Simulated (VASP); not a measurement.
# Sr (Fm-3m) in VASP: single point with PBEsol

Aim: the single point of Sr with PBEsol.

Program: VASP 6.6.1. These are calculated values, not measurements. Logs are shortened: lines on timing, memory, paths and dates and some standing lists are left out, and cuts for length are marked.

## (1) The cell of the first run

It takes space group Fm-3m (No. 225, cubic). The conventional cell has a = 5.934 Å, b = 5.934 Å, c = 5.934 Å, α = 90.00°, β = 90.00°, γ = 90.00°. Within 5.5 Å of Sr (site symmetry m-3m) lie 12 Sr at 4.20 Å.

## (2) Single point, PBEsol

Contents of INCAR:

```
PREC = Accurate
ENCUT = 500
EDIFF = 1E-6
ISMEAR = -1
SIGMA = 0.1
LREAL = False
LASPH = True
NELM = 120
ALGO = Normal
ISIF = 2
LWAVE = False
LCHARG = False
GGA = PS
NBANDS = 11
GGA_COMPAT = False
```

Contents of KPOINTS:

```
Automatic mesh
0
Gamma
  9 9 9
```

Contents of POSCAR:

```
Sr
1.0
    0.0000000000      2.9668590605      2.9668590605
    2.9668590605      0.0000000000      2.9668590605
    2.9668590605      2.9668590605      0.0000000000
Sr
1
Direct
    0.0000000000      0.0000000000      0.0000000000
```

Potentials or basis: VASP PAW PBE potentials, release 64 (Sr_sv).

Started as:

```
$ cat potpaw_PBE.64/Sr_sv/POTCAR > POTCAR
$ mpirun -np 1 vasp_std > vasp.out
```

OUTCAR:

```text
PREC = Accurate
   ENCUT = 500
   EDIFF = 1E-6
   ISMEAR = -1
   LREAL = False
   LASPH = True
   NELM = 120
   ISIF = 2
   GGA = PS

 ion  position               nearest neighbor table
   1  0.000  0.000  0.000-

  LATTYP: Found a face centered cubic cell.
 ALAT       =     5.9337181210

  Lattice vectors:

 A1 = (   0.0000000000,   2.9668590605,   2.9668590605)
 A2 = (   2.9668590605,   0.0000000000,   2.9668590605)
 A3 = (   2.9668590605,   2.9668590605,   0.0000000000)

Analysis of symmetry for initial positions (statically):
=====================================================================
 Subroutine PRICEL returns:
 Original cell was already a primitive cell.

 Routine SETGRP: Setting up the symmetry group for a
 face centered cubic supercell.

 Subroutine GETGRP returns: Found 48 space group operations
 (whereof 48 operations were pure point group operations)
 out of a pool of 48 trial point group operations.

The static configuration has the point symmetry O_h .

Analysis of symmetry for dynamics (positions and initial velocities):
=====================================================================
 Subroutine PRICEL returns:
 Original cell was already a primitive cell.

 Routine SETGRP: Setting up the symmetry group for a
 face centered cubic supercell.

 Subroutine GETGRP returns: Found 48 space group operations
 (whereof 48 operations were pure point group operations)
 out of a pool of 48 trial point group operations.

The dynamic configuration has the point symmetry O_h .

 Subroutine INISYM returns: Found 48 space group operations
 (whereof 48 operations are pure point group operations),
 and found     1 'primitive' translations

----------------------------------------------------------------------------------------

                                     Primitive cell

  volume of cell :      52.2301

  direct lattice vectors                    reciprocal lattice vectors
     0.000000000  2.966859061  2.966859061    -0.168528396  0.168528396  0.168528396
     2.966859061  0.000000000  2.966859061     0.168528396 -0.168528396  0.168528396
     2.966859061  2.966859061  0.000000000     0.168528396  0.168528396 -0.168528396

  length of vectors
     4.195772321  4.195772321  4.195772321     0.291899745  0.291899745  0.291899745

[... 79 lines left out ...]
   LREAL  =      F    real-space projection
   EDIFFG = 0.1E-04   stopping-criterion for IOM
   NSW    =      0    number of steps for IOM
   IBRION =     -1    ionic relax: 0-MD 1-quasi-New 2-CG
   NFREE  =      0    steps in history (QN), initial steepest desc. (CG)
   ISIF   =      2    stress and relaxation
   ISYM   =      2    0-nonsym 1-usesym 2-fastsym
   POTIM  = 0.5000    time-step for ionic-motion
   TEBEG  =    0.0;   TEEND  =   0.0 temperature during run
   PSTRESS=    0.0 pullay stress
   NELECT =      10.0000    total number of electrons
   NUPDOWN=      -1.0000    fix difference up-down
   EMIN   =  10.00;   EMAX   =-10.00  energy-range for DOS
   EFERMI =   0.00;   METHOD = LEGACY
   ISMEAR =    -1;   SIGMA  =   0.10  broadening in eV -4-tet -1-fermi 0-gaus
   EFERMI_NEDOS =   21; number of points for ismear=-14 and -15
   IALGO  =     38    algorithm
   IMIX   =      4    mixing-type and parameters
     AMIX     =   0.40;   BMIX     =  1.00
     AMIX_MAG =   1.60;   BMIX_MAG =  1.00
  volume/ion in A,a.u.               =      52.23       352.47
  Fermi-wavevector in a.u.,A,eV,Ry     =   0.943557  1.783063 12.113252  0.890299
  Thomas-Fermi vector in A             =   2.071275
   LORBIT       =      0    0 simple, 1 ext, 2 COOP (PROOUT), +10 PAW based schemes
   GGA     = PS    functional components
   LHFCALC =     F    Hartree Fock is set to
   AEXX    =    0.0000 exact exchange contribution
   IVDW    =     0    specifies the selected vdW correction
   LEPSILON=     F    determine dielectric tensor
   LRPA    =     F    only Hartree local field effects (RPA)
 non-spin polarized calculation
  energy-cutoff  :      500.00
  volume of cell :       52.23
 maximum number of plane-waves:      1363
   NGX = 15   NGY = 15   NGZ = 15

 number of electron      10.0000000 magnetization

 Free energy of the ion-electron system (eV)
  ---------------------------------------------------
  ext. energy  EPLUGINS =         0.00000000
  ---------------------------------------------------
  free energy    TOTEN  =        -1.85850191 eV

  energy without entropy =       -1.81477949  energy(sigma->0) =       -1.83664070

 E-fermi :   1.6621     XC(G=0):  -7.5930

 val. band max:        1.6037561648   @ k =  -0.3333   0.4444   0.2222
 cond. band min:       1.7301334914   @ k =  -0.4444   0.2222   0.0000
 fundamental gap:      0.1263773266
 Fermi energy:         1.6621439304

 k-point     1 :       0.0000    0.0000    0.0000
  band No.  band energies     occupation
      1     -34.7620      2.00000
      2     -16.6535      2.00000
      3     -16.6535      2.00000
      4     -16.6535      2.00000
      5      -2.0658      2.00000
      6       4.0602      0.00000
      7       4.0602      0.00000
      8       4.0602      0.00000
      9       5.6207      0.00000
     10       5.6207      0.00000
     11       8.9453      0.00000
[... 309 lines left out ...]
 k-point    24 :       0.4444    0.4444    0.0000
  band No.  band energies     occupation
      1     -34.7388      2.00000
      2     -16.8716      2.00000
      3     -16.7374      2.00000
      4     -16.7374      2.00000
      5       0.8591      1.99935
      6       2.0052      0.06273
      7       2.8520      0.00001
      8       6.4704      0.00000
      9       6.4704      0.00000
     10       6.7025      0.00000
     11       7.8844      0.00000

 [... further k-points ...]

------------------------ aborting loop because EDIFF is reached ----------------------------------------

  FORCE on cell =-STRESS in cart. coord.  units (eV):
  Direction    XX          YY          ZZ          XY          YZ          ZX
  --------------------------------------------------------------------------------------
  -------------------------------------------------------------------------------------
  Total        0.0015451      0.0015451      0.0015451     -0.0000000      0.0000000     -0.0000000
  in kB        0.0473962      0.0473962      0.0473962     -0.0000000      0.0000000     -0.0000000
  external PRESSURE =       0.0473962 kB  Pullay stress =       0.0000000 kB

 VOLUME and BASIS-vectors are now :
 -----------------------------------------------------------------------------
  energy-cutoff  :      500.00
  volume of cell :       52.23
      direct lattice vectors                 reciprocal lattice vectors
     0.000000000  2.966859061  2.966859061    -0.168528396  0.168528396  0.168528396
     2.966859061  0.000000000  2.966859061     0.168528396 -0.168528396  0.168528396
     2.966859061  2.966859061  0.000000000     0.168528396  0.168528396 -0.168528396

 POSITION                                       TOTAL-FORCE (eV/Angst)
 -----------------------------------------------------------------------------------
      0.00000      0.00000      0.00000         0.000000      0.000000      0.000000
 -----------------------------------------------------------------------------------
    total drift:                                0.000000      0.000000      0.000000

  FREE ENERGIE OF THE ION-ELECTRON SYSTEM (eV)
  ---------------------------------------------------
  free  energy   TOTEN  =        -1.8585019071 eV

  energy  without entropy=       -1.8147794897  energy(sigma->0) =       -1.83664070
```

stdout:

```text
POSCAR found type information on POSCAR Sr
 POSCAR found :  1 types and       1 ions
 scaLAPACK will be used
 -----------------------------------------------------------------------------
|                                                                             |
|                                                                             |
|     You enforced a specific xc type in the INCAR file but a different       |
|     I HOPE YOU KNOW WHAT YOU ARE DOING!                                     |
|                                                                             |
 -----------------------------------------------------------------------------

 LDA part: xc-table for (Slater+PW92), standard interpolation
 POSCAR, INCAR and KPOINTS ok, starting setup
 FFT: planning ... GRIDC
 FFT: planning ... GRID_SOFT
 FFT: planning ... GRID
 WAVECAR not read
 entering main loop
```

Run time: 14 s. Hardware: 1 thread of Intel Xeon 8481C, shared host; peak memory 0.18 GiB.

Results:

- Free energy: -1.8585 eV
- Pressure: 0.0 GPa

Levels at points of the mesh, in eV from the Fermi level:
```
           k point  band 3  band 4  band 5  band 6  band 7  band 8
(0.00, 0.00, 0.00)  -18.32  -18.32   -3.73    2.40    2.40    2.40
```

Caveat: the PAW data sets were made with another functional, which shifts forces and pressure a little.
